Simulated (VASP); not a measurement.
Wanted: the native input for a VASP 6.6.1 run.

```yaml
Task: single point
Functional: PBE
Potentials_or_basis: VASP PAW PBE potentials, release 64 (Si, O)
Cutoff: 520 eV
k_mesh: 6 × 6 × 4
Occupations: fermi-dirac, width 0.02 eV
Spin: no spin polarisation
Dipole_correction: no
Further_INCAR_settings: ALGO = Normal; EDIFF = 1e-06; NBANDS = 44
```

The structure of SiO2 lies in POSCAR:

```
SiO2
1.0
    5.0993038454      0.0000000000      0.0000000000
   -2.5496519227      4.4161266717      0.0000000000
    0.0000000000      0.0000000000      8.6285752470
Si O
4 8
Direct
    0.6666666667      0.3333333333      0.9372042616
    0.6666666667      0.3333333333      0.5627957384
    0.3333333333      0.6666666667      0.0627957384
    0.3333333333      0.6666666667      0.4372042616
    0.0000000000      0.4173776230      0.0000000000
    0.4173776230      0.4173776230      0.5000000000
    0.5826223770      0.0000000000      0.5000000000
    0.5826223770      0.5826223770      0.0000000000
    0.0000000000      0.5826223770      0.5000000000
    0.6666666667      0.3333333333      0.7500000000
    0.3333333333      0.6666666667      0.2500000000
    0.4173776230      0.0000000000      0.0000000000
```

One way to write it, as run:

INCAR

```
SYSTEM = SiO2
PREC = Accurate
ENCUT = 520
EDIFF = 1E-6
ISMEAR = -1
SIGMA = 0.02
LREAL = .FALSE.
LASPH = .TRUE.
NELM = 100
ALGO = Normal
ISIF = 2
LWAVE = .FALSE.
LCHARG = .FALSE.
GGA = PE
NBANDS = 44
```

KPOINTS

```
regular mesh
0
G
  6 6 4
  0 0 0
```

Potentials or basis: VASP PAW PBE potentials, release 64 (Si, O).

Run with:

```bash
$ cat potpaw_PBE.64/Si/POTCAR potpaw_PBE.64/O/POTCAR > POTCAR
$ mpirun -np 1 vasp_std > vasp.out
```

Results of the run:

- Pressure: 0.1 GPa
- Largest force: 0.011 eV/Å
- Band gap on the k mesh: 5.46 eV (least direct gap 5.51 eV)

It took 110 s on 1 thread of Intel(R) Xeon(R) 6975P-C (Granite Rapids), on a shared host, peak memory 0.34 GiB.
